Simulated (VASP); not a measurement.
# ZrSiGeSe2 in VASP: single point with PBE+D3(BJ)

Aim: the single point of ZrSiGeSe2 with PBE+D3(BJ).

All numbers are computed with VASP 6.6.1; they aren't measurements. Logs are shortened: lines on timing, memory, paths and dates and some standing lists are left out, and cuts for length are marked.

### 1 The cell of the first run

The cell holds a slab with vacuum, 5 atoms: a = 3.838 Å, b = 3.838 Å, c = 21.276 Å, α = 90.00°, β = 90.00°, γ = 120.00°.

### 2 Single point, PBE+D3(BJ)

Contents of INCAR:

```
PREC = Accurate ; ENCUT = 410
EDIFF = 1E-6 ; ISMEAR = -5
SIGMA = 0.1 ; LREAL = F
LASPH = T ; NELM = 120
ALGO = Normal ; ISIF = 2
LWAVE = F ; LCHARG = F
LDIPOL = T ; IDIPOL = 3
DIPOL = 0.5 0.5 0.378 ; GGA = PE
IVDW = 12 ; NBANDS = 29
GGA_COMPAT = F ; NELMDL = -8
```

Contents of KPOINTS:

```
Automatic mesh
0
Gamma
  9 9 1
```

Contents of POSCAR:

```
ZrSiGeSe2
1.0
    3.8376428611      0.0000000000      0.0000000000
   -1.9188214306      3.3234962084      0.0000000000
    0.0000000000      0.0000000000     21.2756152758
Zr Se Si Ge
1 2 1 1
Direct
    0.0000000000      0.0000000000      0.2840178847
    0.3333333333      0.6666666667      0.3579967987
    0.6666666667      0.3333333333      0.2115097468
    0.0000000000      1.1666666667      0.5350036738
    0.3333333333      0.8333333333      0.5029824028
```

Potentials or basis: VASP PAW PBE potentials, release 64 (Zr_sv, Se, Si, Ge_d).

Command:

```
> cat potpaw_PBE.64/Zr_sv/POTCAR potpaw_PBE.64/Se/POTCAR potpaw_PBE.64/Si/POTCAR potpaw_PBE.64/Ge_d/POTCAR > POTCAR
> mpirun -np 1 vasp_std > vasp.out
```

OUTCAR:

```text
PREC = Accurate
   ENCUT = 410
   EDIFF = 1E-6
   ISMEAR = -5
   LREAL = F
   LASPH = T
   NELM = 120
   ISIF = 2
   GGA = PE
   IVDW = 12
   NELMDL = -8
 IVDW          = 12

 ion  position               nearest neighbor table
   1  0.000  0.000  0.284-   3 2.70   3 2.70   3 2.70   2 2.72   2 2.72   2 2.72
   2  0.333  0.667  0.358-   1 2.72   1 2.72   1 2.72
   3  0.667  0.333  0.212-   1 2.70   1 2.70   1 2.70
   4  0.000  0.167  0.535-   5 2.32   5 2.32   5 2.32
   5  0.333  0.833  0.503-   4 2.32   4 2.32   4 2.32

  LATTYP: Found a hexagonal cell.
 ALAT       =     3.8376428611
 C/A-ratio  =     5.5439278864

  Lattice vectors:

 A1 = (   3.8376428611,   0.0000000000,   0.0000000000)
 A2 = (  -1.9188214306,   3.3234962084,   0.0000000000)
 A3 = (   0.0000000000,   0.0000000000,  21.2756152758)

Analysis of symmetry for initial positions (statically):
=====================================================================
 Subroutine PRICEL returns:
 Original cell was already a primitive cell.

 Routine SETGRP: Setting up the symmetry group for a
 hexagonal supercell.

 Subroutine GETGRP returns: Found  1 space group operations
 (whereof  1 operations were pure point group operations)
 out of a pool of 24 trial point group operations.

The static configuration has the point symmetry C_1 .

Analysis of symmetry for dynamics (positions and initial velocities):
=====================================================================
 Subroutine PRICEL returns:
 Original cell was already a primitive cell.

 Routine SETGRP: Setting up the symmetry group for a
 hexagonal supercell.

 Subroutine GETGRP returns: Found  1 space group operations
 (whereof  1 operations were pure point group operations)
 out of a pool of 24 trial point group operations.

The dynamic configuration has the point symmetry C_1 .

 Subroutine INISYM returns: Found  1 space group operations
 (whereof  1 operations are pure point group operations),
 and found     1 'primitive' translations

----------------------------------------------------------------------------------------

                                     Primitive cell

  volume of cell :     271.3575

  direct lattice vectors                    reciprocal lattice vectors
     3.837642861  0.000000000  0.000000000     0.260576619  0.150443981  0.000000000
    -1.918821431  3.323496208  0.000000000     0.000000000  0.300887962  0.000000000
     0.000000000  0.000000000 21.275615276     0.000000000  0.000000000  0.047002166

  length of vectors
     3.837642861  3.837642861 21.275615276     0.300887962  0.300887962  0.047002166

  position of ions in fractional coordinates (direct lattice)
     0.000000000  0.000000000  0.284017885
     0.333333333  0.666666667  0.357996799
     0.666666667  0.333333333  0.211509747
     0.000000000  0.166666667  0.535003674
     0.333333333  0.833333333  0.502982403

  ion indices of the primitive-cell ions
   primitive index   ion index
                 1           1
                 2           2
                 3           3
                 4           4
                 5           5

----------------------------------------------------------------------------------------

 KPOINTS: Automatic mesh

Automatic generation of k-mesh.
 Grid dimensions read from file:
 generate k-points for:    9    9    1

 Generating k-lattice:

  Cartesian coordinates                     Fractional coordinates (reciprocal lattice)
     0.028952958  0.016715998  0.000000000     0.111111111  0.000000000  0.000000000
     0.000000000  0.033431996  0.000000000     0.000000000  0.111111111  0.000000000
     0.000000000  0.000000000  0.047002166     0.000000000  0.000000000  1.000000000

  Length of vectors
     0.033431996  0.033431996  0.047002166

  Shift w.r.t. Gamma in fractional coordinates (k-lattice)
     0.000000000  0.000000000  0.000000000

 TETIRR: Found    240 inequivalent tetrahedra from      486

 Subroutine IBZKPT returns following result:
 ===========================================

 Found     41 irreducible k-points:

 Following reciprocal coordinates:
            Coordinates               Weight
  0.000000  0.000000  0.000000      1.000000
  0.111111 -0.000000  0.000000      2.000000
  0.000000  0.111111  0.000000      2.000000
 -0.111111  0.111111  0.000000      2.000000
  0.222222 -0.000000  0.000000      2.000000
  0.000000  0.222222  0.000000      2.000000
[... 16 lines left out ...]
  0.333333  0.111111  0.000000      2.000000
 -0.111111  0.444444  0.000000      2.000000
 [... further k-points ...]
   k-points           NKPTS =     41   k-points in BZ     NKDIM =     41   number of bands    NBANDS=     29
   number of dos      NEDOS =    301   number of ions     NIONS =      5
   total plane-waves  NPLWV = 112896
   dimension x,y,z NGX =    28 NGY =   28 NGZ =  144
   dimension x,y,z NGXF=    56 NGYF=   56 NGZF=  288
   ions per type =               1   2   1   1
   NGX,Y,Z   is equivalent  to a cutoff of  12.13, 12.13, 11.25 a.u.
   NGXF,Y,Z  is equivalent  to a cutoff of  24.26, 24.26, 22.50 a.u.
 SYSTEM =  unknown system
   PREC   = accura    normal or accurate (medium, high low for compatibility)
   ISTART =      0    job   : 0-new  1-cont  2-samecut
   ICHARG =      2    charge: 1-file 2-atom 10-const
   ISPIN  =      1    spin polarized calculation?
   LNONCOLLINEAR =      F non collinear calculations
   LSORBIT =      F    spin-orbit coupling
   LASPH  =      T    aspherical Exc in radial PAW
   ENCUT  =  410.0 eV  30.13 Ry    5.49 a.u.   6.34  6.34 35.13*2*pi/ulx,y,z
   NELM   =    120;   NELMIN=  2; NELMDL= -8     # of ELM steps
   EDIFF  = 0.1E-05   stopping-criterion for ELM
   LREAL  =      F    real-space projection
   EDIFFG = 0.1E-04   stopping-criterion for IOM
   NSW    =      0    number of steps for IOM
   IBRION =     -1    ionic relax: 0-MD 1-quasi-New 2-CG
   NFREE  =      0    steps in history (QN), initial steepest desc. (CG)
   ISIF   =      2    stress and relaxation
   ISYM   =      2    0-nonsym 1-usesym 2-fastsym
   POTIM  = 0.5000    time-step for ionic-motion
   TEBEG  =    0.0;   TEEND  =   0.0 temperature during run
   PSTRESS=    0.0 pullay stress
   NELECT =      42.0000    total number of electrons
   NUPDOWN=      -1.0000    fix difference up-down
   EMIN   =  10.00;   EMAX   =-10.00  energy-range for DOS
   EFERMI =   0.00;   METHOD = LEGACY
   ISMEAR =    -5;   SIGMA  =   0.10  broadening in eV -4-tet -1-fermi 0-gaus
   EFERMI_NEDOS =   21; number of points for ismear=-14 and -15
   IALGO  =     38    algorithm
   IMIX   =      4    mixing-type and parameters
     AMIX     =   0.40;   BMIX     =  1.00
     AMIX_MAG =   1.60;   BMIX_MAG =  1.00
  volume/ion in A,a.u.               =      54.27       366.24
  Fermi-wavevector in a.u.,A,eV,Ry     =   0.878977  1.661025 10.511859  0.772600
  Thomas-Fermi vector in A             =   1.999137
   LORBIT       =      0    0 simple, 1 ext, 2 COOP (PROOUT), +10 PAW based schemes
   GGA     = PE    functional components
   LHFCALC =     F    Hartree Fock is set to
   AEXX    =    0.0000 exact exchange contribution
   IVDW    =    12    specifies the selected vdW correction
   LEPSILON=     F    determine dielectric tensor
   LRPA    =     F    only Hartree local field effects (RPA)
 non-spin polarized calculation
 Fermi weights with tetrahedron method with Bloechl corrections
  energy-cutoff  :      410.00
  volume of cell :      271.36
 maximum number of plane-waves:      5147
 NGX is ok and might be reduce to    28
   NGX = 13   NGY = 13   NGZ = 71

 dipolmoment           0.000000      0.000000      0.001015 electrons x Angstroem

 number of electron      42.0000009 magnetization

 dipolmoment           0.000000      0.000000     -0.003125 electrons x Angstroem

 Free energy of the ion-electron system (eV)
  ---------------------------------------------------
  ext. energy  EPLUGINS =         0.00000000
  ---------------------------------------------------
  free energy    TOTEN  =       -28.34204451 eV

  energy without entropy =      -28.34204451  energy(sigma->0) =      -28.34204451

 E-fermi :  -0.6289     XC(G=0):  -4.8336

 val. band max:       -0.7225747877   @ k =   0.0000   0.4444   0.0000
 cond. band min:      -0.6955498731   @ k =   0.4444  -0.0000   0.0000
 fundamental gap:      0.0270249145
 Fermi energy:        -0.6289082761

 k-point     1 :       0.0000    0.0000    0.0000
  band No.  band energies     occupation
      1     -50.6999      2.00000
      2     -28.7319      2.00000
      3     -28.6392      2.00000
      4     -28.6344      2.00000
      5     -24.6550      2.00000
      6     -24.6197      2.00000
[... 21 lines left out ...]
     28       3.2092      0.00000
     29       3.4700      0.00000

 k-point     2 :       0.1111   -0.0000    0.0000
  band No.  band energies     occupation
      1     -50.6987      2.00000
      2     -28.7275      2.00000
      3     -28.6561      2.00000
      4     -28.6408      2.00000
      5     -24.6541      2.00000
      6     -24.6200      2.00000
[... 21 lines left out ...]
     28       3.1509      0.00000
     29       3.6682      0.00000

 k-point     3 :       0.0000    0.1111    0.0000
  band No.  band energies     occupation
      1     -50.6987      2.00000
      2     -28.7275      2.00000
      3     -28.6542      2.00000
      4     -28.6427      2.00000
      5     -24.6541      2.00000
      6     -24.6198      2.00000
[... 638 lines left out ...]
      5     -24.6481      2.00000
      6     -24.6228      2.00000
[... 21 lines left out ...]
     28       3.5940      0.00000
     29       4.6820      0.00000

 k-point    24 :      -0.1111    0.4444    0.0000
  band No.  band energies     occupation
      1     -50.6905      2.00000
      2     -28.7744      2.00000
      3     -28.6969      2.00000
      4     -28.6800      2.00000
      5     -24.6480      2.00000
      6     -24.6226      2.00000
[... 21 lines left out ...]
     28       3.6491      0.00000
     29       4.6119      0.00000

 [... further k-points ...]

------------------------ aborting loop because EDIFF is reached ----------------------------------------

 vacuum level on the upper side and lower side of the slab       (xc-potential included)        -0.036        -0.056

 Edisp (eV)   -1.44407

 E8    (eV) :    -0.6619

  FORCE on cell =-STRESS in cart. coord.  units (eV):
  Direction    XX          YY          ZZ          XY          YZ          ZX
  --------------------------------------------------------------------------------------
  -------------------------------------------------------------------------------------
  Total      -0.24787    -0.12404    -0.05809     0.03331    -0.06704    -0.00628
  in kB      -1.46348    -0.73239    -0.34298     0.19665    -0.39582    -0.03706
  external pressure =       -0.85 kB  Pullay stress =        0.00 kB

 VOLUME and BASIS-vectors are now :
 -----------------------------------------------------------------------------
  energy-cutoff  :      410.00
  volume of cell :      271.36
      direct lattice vectors                 reciprocal lattice vectors
     3.837642861  0.000000000  0.000000000     0.260576619  0.150443981  0.000000000
    -1.918821431  3.323496208  0.000000000     0.000000000  0.300887962  0.000000000
     0.000000000  0.000000000 21.275615276     0.000000000  0.000000000  0.047002166

 POSITION                                       TOTAL-FORCE (eV/Angst)
 -----------------------------------------------------------------------------------
      0.00000      0.00000      6.04266        -0.022148      0.019301      0.009504
     -0.00000      2.21566      7.61660         0.015489     -0.004212      0.002302
      1.91882      1.10783      4.50000         0.010390     -0.005125     -0.018280
     -0.31980      0.55392     11.38253         0.002313     -0.035638     -0.018541
     -0.31980      2.76958     10.70126        -0.006044      0.025673      0.025016
 -----------------------------------------------------------------------------------
    total drift:                               -0.000591     -0.000962      0.001114

  FREE ENERGIE OF THE ION-ELECTRON SYSTEM (eV)
  ---------------------------------------------------
  free  energy   TOTEN  =       -29.7861148013 eV

  energy  without entropy=      -29.7861148013  energy(sigma->0) =      -29.78611480

 vacuum level on the upper side and lower side of the slab         4.323         4.361
```

It took 11 min on 1 thread of Intel Xeon 8481C, shared host; peak memory 0.49 GiB.

Results:

```yaml
Free_energy: -29.7861 eV
Largest_force: 0.040 eV/Å
Band_gap_on_the_k_mesh: zero (bands 21 and 22 overlap by 0.39 eV)
Dispersion_energy_per_atom: -0.289 eV
```

Forces on the atoms (eV/Å):
```
Zr  -0.022  0.019  0.010
Se   0.015 -0.004  0.002
Se   0.010 -0.005 -0.018
Si   0.002 -0.036 -0.019
Ge  -0.006  0.026  0.025
```

Caveat: tetrahedron occupations give inexact forces and stress in metals.

The gap in the log of VASP goes by the Fermi energy; the results here count the filled bands.